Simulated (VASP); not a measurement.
# MoS2 (v_r1.pb) in VASP: single point with PBEsol+D3(BJ)

Aim: the single point of MoS2 (v_r1.pb) with PBEsol+D3(BJ).

Program: VASP 6.6.1. These are calculated values, not measurements. Logs are shortened: lines on timing, memory, paths and dates and some standing lists are left out, and cuts for length are marked.

### Step 1. The cell of the first run

The cell holds a slab with vacuum, 3 atoms: a = 3.117 Å, b = 3.117 Å, c = 25.028 Å, α = 90.00°, β = 90.00°, γ = 120.00°.

### Step 2. Single point, PBEsol+D3(BJ)

INCAR

```
PREC     = Accurate       # precision mode
ENCUT    = 400            # plane-wave cutoff, eV
EDIFF    = 1E-6           # SCF threshold, eV
ISMEAR   = 0              # smearing method
SIGMA    = 0.04           # smearing width, eV
LREAL    = False          # projectors in reciprocal space
LASPH    = True           # aspherical terms in the spheres
NELM     = 120            # most SCF steps
ALGO     = Normal         # electronic algorithm
ISIF     = 2              # what is computed and relaxed
LWAVE    = False          # write WAVECAR
LCHARG   = False          # write CHGCAR
LDIPOL   = True         
IDIPOL   = 3            
DIPOL    = 0.5 0.5 0.648
GGA      = PS             # functional
IVDW     = 12             # dispersion correction
NBANDS   = 20             # bands
GGA_COMPAT= False        
NELMDL   = -8
```

KPOINTS

```
Automatic mesh
0
Gamma
  12 12 1
```

POSCAR

```
MoS2
1.0
    3.1167675956      0.0000000000      0.0000000000
   -1.5583837978      2.6991999155      0.0000000000
    0.0000000000      0.0000000000     25.0275625863
S Mo
2 1
Direct
    0.3333333333      0.6666666667      0.5848312104
    0.3333333333      0.6666666667      0.7111444699
    0.6666666667      0.3333333333      0.6487863433
```

Potentials or basis: VASP PAW PBE potentials, release 64 (S, Mo_sv).

Launch:

```console
$ cat potpaw_PBE.64/S/POTCAR potpaw_PBE.64/Mo_sv/POTCAR > POTCAR
$ mpirun -np 1 vasp_std > vasp.out
```

OUTCAR:

```text
PREC = Accurate
   ENCUT = 400
   EDIFF = 1E-6
   ISMEAR = 0
   LREAL = False
   LASPH = True
   NELM = 120
   ISIF = 2
   GGA = PS
   IVDW = 12
   NELMDL = -8
 IVDW          = 12

 ion  position               nearest neighbor table
   1  0.333  0.667  0.585-   3 2.41   3 2.41   3 2.41
   2  0.333  0.667  0.711-   3 2.38   3 2.38   3 2.38
   3  0.667  0.333  0.649-   2 2.38   2 2.38   2 2.38   1 2.41   1 2.41   1 2.41

  LATTYP: Found a hexagonal cell.
 ALAT       =     3.1167675956
 C/A-ratio  =     8.0299739453

  Lattice vectors:

 A1 = (   3.1167675956,   0.0000000000,   0.0000000000)
 A2 = (  -1.5583837978,   2.6991999155,   0.0000000000)
 A3 = (   0.0000000000,   0.0000000000,  25.0275625863)

Analysis of symmetry for initial positions (statically):
=====================================================================
 Subroutine PRICEL returns:
 Original cell was already a primitive cell.

 Routine SETGRP: Setting up the symmetry group for a
 hexagonal supercell.

 Subroutine GETGRP returns: Found  6 space group operations
 (whereof  6 operations were pure point group operations)
 out of a pool of 24 trial point group operations.

The static configuration has the point symmetry C_3v.

Analysis of symmetry for dynamics (positions and initial velocities):
=====================================================================
 Subroutine PRICEL returns:
 Original cell was already a primitive cell.

 Routine SETGRP: Setting up the symmetry group for a
 hexagonal supercell.

 Subroutine GETGRP returns: Found  6 space group operations
 (whereof  6 operations were pure point group operations)
 out of a pool of 24 trial point group operations.

The dynamic configuration has the point symmetry C_3v.

 Subroutine INISYM returns: Found  6 space group operations
 (whereof  6 operations are pure point group operations),
 and found     1 'primitive' translations

----------------------------------------------------------------------------------------

                                     Primitive cell

  volume of cell :     210.5513

  direct lattice vectors                    reciprocal lattice vectors
     3.116767596  0.000000000  0.000000000     0.320845225  0.185240077  0.000000000
    -1.558383798  2.699199915  0.000000000     0.000000000  0.370480154  0.000000000
     0.000000000  0.000000000 25.027562586     0.000000000  0.000000000  0.039955948

  length of vectors
     3.116767596  3.116767596 25.027562586     0.370480154  0.370480154  0.039955948

  position of ions in fractional coordinates (direct lattice)
     0.333333333  0.666666667  0.584831210
     0.333333333  0.666666667  0.711144470
     0.666666667  0.333333333  0.648786343

  ion indices of the primitive-cell ions
   primitive index   ion index
                 1           1
                 2           2
                 3           3

----------------------------------------------------------------------------------------

 KPOINTS: Automatic mesh

Automatic generation of k-mesh.
 Grid dimensions read from file:
 generate k-points for:   12   12    1

 Generating k-lattice:

  Cartesian coordinates                     Fractional coordinates (reciprocal lattice)
     0.026737102  0.015436673  0.000000000     0.083333333  0.000000000  0.000000000
     0.000000000  0.030873346  0.000000000     0.000000000  0.083333333  0.000000000
     0.000000000  0.000000000  0.039955948     0.000000000  0.000000000  1.000000000

  Length of vectors
     0.030873346  0.030873346  0.039955948

  Shift w.r.t. Gamma in fractional coordinates (k-lattice)
     0.000000000  0.000000000  0.000000000

 Subroutine IBZKPT returns following result:
 ===========================================

 Found     19 irreducible k-points:

 Following reciprocal coordinates:
            Coordinates               Weight
  0.000000  0.000000  0.000000      1.000000
  0.083333  0.000000  0.000000      6.000000
  0.166667  0.000000  0.000000      6.000000
  0.250000 -0.000000  0.000000      6.000000
  0.333333 -0.000000  0.000000      6.000000
  0.416667 -0.000000  0.000000      6.000000
[... 11 lines left out ...]
  0.333333  0.250000  0.000000     12.000000
  0.333333  0.333333  0.000000      2.000000
   k-points           NKPTS =     19   k-points in BZ     NKDIM =     19   number of bands    NBANDS=     20
   number of dos      NEDOS =    301   number of ions     NIONS =      3
   total plane-waves  NPLWV =  67200
   dimension x,y,z NGX =    20 NGY =   20 NGZ =  168
   dimension x,y,z NGXF=    40 NGYF=   40 NGZF=  336
   ions per type =               2   1
   NGX,Y,Z   is equivalent  to a cutoff of  10.67, 10.67, 11.16 a.u.
   NGXF,Y,Z  is equivalent  to a cutoff of  21.34, 21.34, 22.32 a.u.
 SYSTEM =  unknown system
   PREC   = accura    normal or accurate (medium, high low for compatibility)
   ISTART =      0    job   : 0-new  1-cont  2-samecut
   ICHARG =      2    charge: 1-file 2-atom 10-const
   ISPIN  =      1    spin polarized calculation?
   LNONCOLLINEAR =      F non collinear calculations
   LSORBIT =      F    spin-orbit coupling
   LASPH  =      T    aspherical Exc in radial PAW
   ENCUT  =  400.0 eV  29.40 Ry    5.42 a.u.   5.08  5.08 40.81*2*pi/ulx,y,z
   NELM   =    120;   NELMIN=  2; NELMDL= -8     # of ELM steps
   EDIFF  = 0.1E-05   stopping-criterion for ELM
   LREAL  =      F    real-space projection
   EDIFFG = 0.1E-04   stopping-criterion for IOM
   NSW    =      0    number of steps for IOM
   IBRION =     -1    ionic relax: 0-MD 1-quasi-New 2-CG
   NFREE  =      0    steps in history (QN), initial steepest desc. (CG)
   ISIF   =      2    stress and relaxation
   ISYM   =      2    0-nonsym 1-usesym 2-fastsym
   POTIM  = 0.5000    time-step for ionic-motion
   TEBEG  =    0.0;   TEEND  =   0.0 temperature during run
   PSTRESS=    0.0 pullay stress
   NELECT =      26.0000    total number of electrons
   NUPDOWN=      -1.0000    fix difference up-down
   EMIN   =  10.00;   EMAX   =-10.00  energy-range for DOS
   EFERMI =   0.00;   METHOD = LEGACY
   ISMEAR =     0;   SIGMA  =   0.04  broadening in eV -4-tet -1-fermi 0-gaus
   EFERMI_NEDOS =   21; number of points for ismear=-14 and -15
   IALGO  =     38    algorithm
   IMIX   =      4    mixing-type and parameters
     AMIX     =   0.40;   BMIX     =  1.00
     AMIX_MAG =   1.60;   BMIX_MAG =  1.00
  volume/ion in A,a.u.               =      70.18       473.62
  Fermi-wavevector in a.u.,A,eV,Ry     =   0.815230  1.540561  9.042422  0.664599
  Thomas-Fermi vector in A             =   1.925280
   LORBIT       =      0    0 simple, 1 ext, 2 COOP (PROOUT), +10 PAW based schemes
   GGA     = PS    functional components
   LHFCALC =     F    Hartree Fock is set to
   AEXX    =    0.0000 exact exchange contribution
   IVDW    =    12    specifies the selected vdW correction
   LEPSILON=     F    determine dielectric tensor
   LRPA    =     F    only Hartree local field effects (RPA)
 non-spin polarized calculation
 Gauss-broadening in eV      SIGMA  =   0.04
  energy-cutoff  :      400.00
  volume of cell :      210.55
 maximum number of plane-waves:      3863
   NGX = 11   NGY = 11   NGZ = 81

 dipolmoment           0.000000      0.000000     -0.000952 electrons x Angstroem

 number of electron      26.0000002 magnetization

 dipolmoment           0.000000      0.000000      0.001374 electrons x Angstroem

 Free energy of the ion-electron system (eV)
  ---------------------------------------------------
  ext. energy  EPLUGINS =         0.00000000
  ---------------------------------------------------
  free energy    TOTEN  =       -23.40746641 eV

  energy without entropy =      -23.40746641  energy(sigma->0) =      -23.40746641

 E-fermi :  -2.3593     XC(G=0):  -3.1483

 val. band max:       -2.6650466064   @ k =   0.3333   0.3333   0.0000
 cond. band min:      -0.8114118593   @ k =   0.1667   0.1667   0.0000
 fundamental gap:      1.8536347471
 Fermi energy:        -2.3593147267

 k-point     1 :       0.0000    0.0000    0.0000
  band No.  band energies     occupation
      1     -63.3657      2.00000
      2     -37.5930      2.00000
      3     -37.2941      2.00000
      4     -37.2941      2.00000
      5     -16.9343      2.00000
      6     -15.6328      2.00000
[... 12 lines left out ...]
     19       2.9286      0.00000
     20       3.3675      0.00000

 k-point     2 :       0.0833    0.0000    0.0000
  band No.  band energies     occupation
      1     -63.3623      2.00000
      2     -37.5867      2.00000
      3     -37.3260      2.00000
      4     -37.3013      2.00000
      5     -16.8217      2.00000
      6     -15.5838      2.00000
[... 12 lines left out ...]
     19       3.0718      0.00000
     20       3.5282      0.00000

 k-point     3 :       0.1667    0.0000    0.0000
  band No.  band energies     occupation
      1     -63.3532      2.00000
      2     -37.5695      2.00000
      3     -37.4124      2.00000
      4     -37.3209      2.00000
      5     -16.5004      2.00000
      6     -15.4443      2.00000
[... 12 lines left out ...]
     19       3.4883      0.00000
     20       3.9584      0.00000

 k-point     4 :       0.2500   -0.0000    0.0000
  band No.  band energies     occupation
      1     -63.3408      2.00000
      2     -37.5460      2.00000
      3     -37.5288      2.00000
      4     -37.3476      2.00000
      5     -16.0214      2.00000
      6     -15.2376      2.00000
[... 12 lines left out ...]
     19       4.1357      0.00000
     20       4.6407      0.00000

 k-point     5 :       0.3333   -0.0000    0.0000
  band No.  band energies     occupation
      1     -63.3283      2.00000
      2     -37.6433      2.00000
      3     -37.5222      2.00000
      4     -37.3741      2.00000
      5     -15.4769      2.00000
      6     -15.0073      2.00000
[... 12 lines left out ...]
     19       4.8203      0.00000
     20       5.2720      0.00000

 k-point     6 :       0.4167   -0.0000    0.0000
  band No.  band energies     occupation
      1     -63.3191      2.00000
      2     -37.7257      2.00000
      3     -37.5048      2.00000
      4     -37.3935      2.00000
      5     -15.0181      2.00000
      6     -14.8159      2.00000
[... 12 lines left out ...]
     19       5.0583      0.00000
     20       5.3270      0.00000

 k-point     7 :       0.5000   -0.0000    0.0000
  band No.  band energies     occupation
      1     -63.3158      2.00000
      2     -37.7557      2.00000
      3     -37.4984      2.00000
      4     -37.4006      2.00000
      5     -14.8391      2.00000
      6     -14.7323      2.00000
[... 12 lines left out ...]
     19       5.1701      0.00000
     20       5.6279      0.00000
[... 162 lines left out ...]
 k-point    15 :       0.3333    0.1667    0.0000
  band No.  band energies     occupation
      1     -63.3158      2.00000
      2     -37.6981      2.00000
      3     -37.4985      2.00000
      4     -37.4612      2.00000
      5     -14.8603      2.00000
      6     -14.7190      2.00000
[... 12 lines left out ...]
     19       6.0006      0.00000
     20       6.0784      0.00000

 k-point    16 :       0.4167    0.1667    0.0000
  band No.  band energies     occupation
      1     -63.3129      2.00000
      2     -37.7180      2.00000
      3     -37.4930      2.00000
      4     -37.4736      2.00000
      5     -14.7138      2.00000
      6     -14.6290      2.00000
[... 12 lines left out ...]
     19       6.5017      0.00000
     20       6.6058      0.00000

 k-point    17 :       0.2500    0.2500    0.0000
  band No.  band energies     occupation
      1     -63.3158      2.00000
      2     -37.6709      2.00000
      3     -37.4986      2.00000
      4     -37.4895      2.00000
      5     -14.8678      2.00000
      6     -14.7138      2.00000
[... 12 lines left out ...]
     19       5.7904      0.00000
     20       6.0824      0.00000

 k-point    18 :       0.3333    0.2500    0.0000
  band No.  band energies     occupation
      1     -63.3112      2.00000
      2     -37.6763      2.00000
      3     -37.5358      2.00000
      4     -37.4899      2.00000
      5     -14.6455      2.00000
      6     -14.5619      2.00000
[... 12 lines left out ...]
     19       5.6162      0.00000
     20       6.6968      0.00000

 k-point    19 :       0.3333    0.3333    0.0000
  band No.  band energies     occupation
      1     -63.3095      2.00000
      2     -37.6406      2.00000
      3     -37.5909      2.00000
      4     -37.4866      2.00000
      5     -14.5812      2.00000
      6     -14.4840      2.00000
[... 12 lines left out ...]
     19       4.8824      0.00000
     20       6.9891      0.00000

------------------------ aborting loop because EDIFF is reached ----------------------------------------

 vacuum level on the upper side and lower side of the slab       (xc-potential included)         0.006        -0.023

 Edisp (eV)   -0.74823

 E8    (eV) :    -0.4906

  FORCE on cell =-STRESS in cart. coord.  units (eV):
  Direction    XX          YY          ZZ          XY          YZ          ZX
  --------------------------------------------------------------------------------------
  -------------------------------------------------------------------------------------
  Total      -0.42386    -0.42386    -1.10571     0.00000     0.00000     0.00000
  in kB      -3.22533    -3.22533    -8.41380     0.00000     0.00000     0.00000
  external pressure =       -4.95 kB  Pullay stress =        0.00 kB

 VOLUME and BASIS-vectors are now :
 -----------------------------------------------------------------------------
  energy-cutoff  :      400.00
  volume of cell :      210.55
      direct lattice vectors                 reciprocal lattice vectors
     3.116767596  0.000000000  0.000000000     0.320845225  0.185240077  0.000000000
    -1.558383798  2.699199915  0.000000000     0.000000000  0.370480154  0.000000000
     0.000000000  0.000000000 25.027562586     0.000000000  0.000000000  0.039955948

 POSITION                                       TOTAL-FORCE (eV/Angst)
 -----------------------------------------------------------------------------------
     -0.00000      1.79947     14.63690         0.000000      0.000000      0.618008
     -0.00000      1.79947     17.79821         0.000000      0.000000     -0.000994
      1.55838      0.89973     16.23754        -0.000000     -0.000000     -0.617014
 -----------------------------------------------------------------------------------
    total drift:                               -0.000001      0.000000     -0.000089

  FREE ENERGIE OF THE ION-ELECTRON SYSTEM (eV)
  ---------------------------------------------------
  free  energy   TOTEN  =       -24.1556983933 eV

  energy  without entropy=      -24.1556983933  energy(sigma->0) =      -24.15569839

 vacuum level on the upper side and lower side of the slab         3.221         3.190
```

Run time: 44 s. Hardware: 1 thread of Intel Xeon 6975P-C (Granite Rapids), shared host; peak memory 0.26 GiB.

What came out:

```yaml
Free_energy: -24.1557 eV
Largest_force: 0.618 eV/Å
Band_gap_on_the_k_mesh: 1.85 eV, indirect (least direct gap 1.93 eV)
Dispersion_energy_per_atom: -0.249 eV
```

Forces on the atoms (eV/Å):
```
S    0.000  0.000  0.618
S    0.000  0.000 -0.001
Mo   0.000  0.000 -0.617
```

Levels at points of the mesh, in eV from the valence-band top:
```csv
k point,band 11,band 12,band 13,band 14,band 15,band 16
"(0.00, 0.00, 0.00)",-1.35,-1.35,-0.24,2.92,2.92,3.17
"(0.50, 0.00, 0.00)",-2.06,-0.79,-0.70,2.50,2.95,3.92
```

Caveat: the PAW data sets were made with another functional, which shifts forces and pressure a little.
